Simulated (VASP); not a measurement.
A run of VASP 6.6.1 is set up as follows.

File INCAR:

```
  ALGO = Normal
  EDIFF = 1E-6
  ENCUT = 520
  GGA = PE
  ISIF = 2
  ISMEAR = -1
  ISPIN = 2
  LASPH = T
  LCHARG = F
  LORBIT = 11
  LREAL = Auto
  LWAVE = F
  MAGMOM = 0 0 0 0 0 0 0 0 0 0 0 0 0 0 0 0 0 0 0.22
  NBANDS = 57
  NELM = 150
  PREC = Accurate
  SIGMA = 0.02
```

KPOINTS

```
k-points
0
Gamma
  2 2 1
```

File POSCAR:

```
SiC18
1.0
    7.3980000000      0.0000000000      0.0000000000
   -3.6990000000      6.4068560000      0.0000000000
    0.0000000000      0.0000000000     11.0000000000
C Si
18 1
Direct
    0.0052087085      0.0018080631      0.0865832727
    0.2267974349      0.1117343671      0.0859670909
    0.0040563179      0.3347195567      0.0859290000
    0.2256610507      0.4446567864      0.0865547273
    0.0049726101      0.6677432738      0.0909323636
    0.2258272193      0.7786674150      0.0909206364
    0.3377203689      0.0008924814      0.0892813636
    0.5599712696      0.1127706007      0.0898817273
    0.3368855225      0.3333120020      0.0860862727
    0.5579660486      0.4426295831      0.0912497273
    0.3350614389      0.6658044133      0.0922633636
    0.5590680137      0.7797962058      0.0959813636
    0.6729028562      0.0038305840      0.0912856364
    0.8939898583      0.1131570617      0.0860702727
    0.6708488808      0.3336639687      0.0898652727
    0.8931204501      0.4455358447      0.0892690909
    0.6717094533      0.6665954409      0.0959886364
    0.8957363357      0.7806310927      0.0923277273
    0.6159267077      0.7238247590      0.2790170909
```

Potentials or basis: VASP PAW PBE potentials, release 64 (C, Si).

Launch:

```console
$ cat potpaw_PBE.64/C/POTCAR potpaw_PBE.64/Si/POTCAR > POTCAR
$ mpirun -np 1 vasp_std > vasp.out
```

Problem. What does it give for the net moment?

Solution. 0.00 μB per cell.

Problem. Estimate the largest force.

Solution. 0.428 eV/Å.

Problem. Predict the band gap on the k mesh.

Solution. Zero (filled and empty bands overlap).

Forces in eV/Å, atoms in the order of the input:
```
C    0.055  0.025 -0.021
C   -0.030  0.025 -0.013
C    0.037 -0.020 -0.012
C   -0.057 -0.027 -0.023
C    0.123 -0.041 -0.011
C   -0.126  0.042 -0.011
C    0.032 -0.026  0.060
C   -0.139  0.107  0.000
C   -0.027 -0.077 -0.014
C   -0.087  0.019  0.107
C    0.004 -0.075  0.062
C    0.017 -0.005  0.044
C    0.085 -0.033  0.106
C    0.025  0.078 -0.013
C    0.142 -0.110 -0.002
C   -0.049  0.031  0.058
C   -0.007  0.020  0.049
C    0.002  0.070  0.062
Si   0.000 -0.004 -0.428
```

Caveat: the k points lie up to 0.49 Å⁻¹ apart; there is no dipole correction, which matters where the two faces differ.

Time and hardware: the PBE single point behind this (19 atoms in its input) took 8.2 min of wall time on one MPI rank of Intel Xeon 6975P-C (Granite Rapids). The host was shared with other jobs, which can slow a run.
